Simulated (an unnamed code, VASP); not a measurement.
# One calculation of ZrN, two programs

File INCAR:

```
  ALGO = Normal
  EDIFF = 1E-6
  ENCUT = 600
  GGA = PS
  GGA_COMPAT = False
  ISIF = 2
  ISMEAR = -1
  LASPH = True
  LCHARG = True
  LELF = True
  LREAL = False
  LVHAR = True
  LWAVE = False
  NBANDS = 16
  NELM = 120
  PREC = Accurate
  SIGMA = 0.01
```

Contents of KPOINTS:

```
k-points
0
Gamma
  9 9 9
```

Contents of POSCAR:

```
ZrN
1.0
    0.0000000000      2.2842300000      2.3070723000
    2.2842300000      0.0000000000      2.3070723000
    2.2842300000      2.2842300000      0.0000000000
Zr N
1 1
Direct
    0.0000000000      0.0000000000      0.0000000000
    0.5000000000      0.5000000000      0.5000000000
```

Input for the unnamed code:

```yaml
crystal:
  lattice:
    - [0.0, 2.28423, 2.3070723]
    - [2.28423, 0.0, 2.3070723]
    - [2.28423, 2.28423, 0.0]
  atoms:
    - { symbol: Zr, position: [0.0, 0.0, 0.0] }
    - { symbol: "N", position: [0.5, 0.5, 0.5] }
kpoints:
  mp_grid: { grid: [9, 9, 9] }
  band_path:
    path:
      - [0.0, 0.0, 0.0]
      - [0.0, 0.5, 0.5]
      - [0.25, 0.75, 0.5]
      - [0.0, 0.5, 0.0]
      - [0.0, 0.0, 0.0]
      - [0.5, 0.5, 0.0]
      - [0.3725370062, 0.6274629938, 0.0]
      - [-0.3725370062, 0.3725370062, 0.0]
      - [0.0, 0.0, 0.0]
    npoints: 5
scf:
  occupations: { method: fermi_dirac, width: 0.01 }
hamiltonian:
  xc: pbesol
  pseudopotentials: { kind: all_electron, lapw: { basis_error: 0.00025 } }
output:
  forces: true
  stress: true
  eigenvalues: true
```

Change from the starting cell: zz strain of +1 %.

Alike in both runs: task single point; functional PBEsol; k mesh 9 × 9 × 9; occupations fermi-dirac, width 0.01 eV; no spin polarisation.

```csv
,VASP,unnamed code
version,VASP 6.6.1,unnamed code
potentials or method,"VASP PAW PBE potentials, release 64 (Zr_sv, N), cutoff 600 eV","all-electron LAPW, scalar-relativistic"
```

VASP gave:

| Quantity | Value |
| --- | --- |
| pressure (GPa) | -5.0 |
| traceless stress, the component that is largest in VASP (GPa) | -1.84 |

Task: Which values does the unnamed code return?

Result: Pressure (GPa): -5.2; traceless stress, the component that is largest in VASP (GPa): -1.82.

VASP's potentials were made for PBE, not for PBEsol. The unnamed code ran all-electron here, and VASP with PAW potentials.

How long it took:

- unnamed code: 21 s of wall time on 1 thread of an Arm Neoverse V1, started by `dft run input.yaml --threads 1 --pin off --max-ram 3072MiB --backend cpu --events-out ev --progress --plain --runs-dir out`.

Each time is that of a single run on a host shared with other jobs, which can slow it. A time includes anything else that the run computed. The unnamed code was a development build.
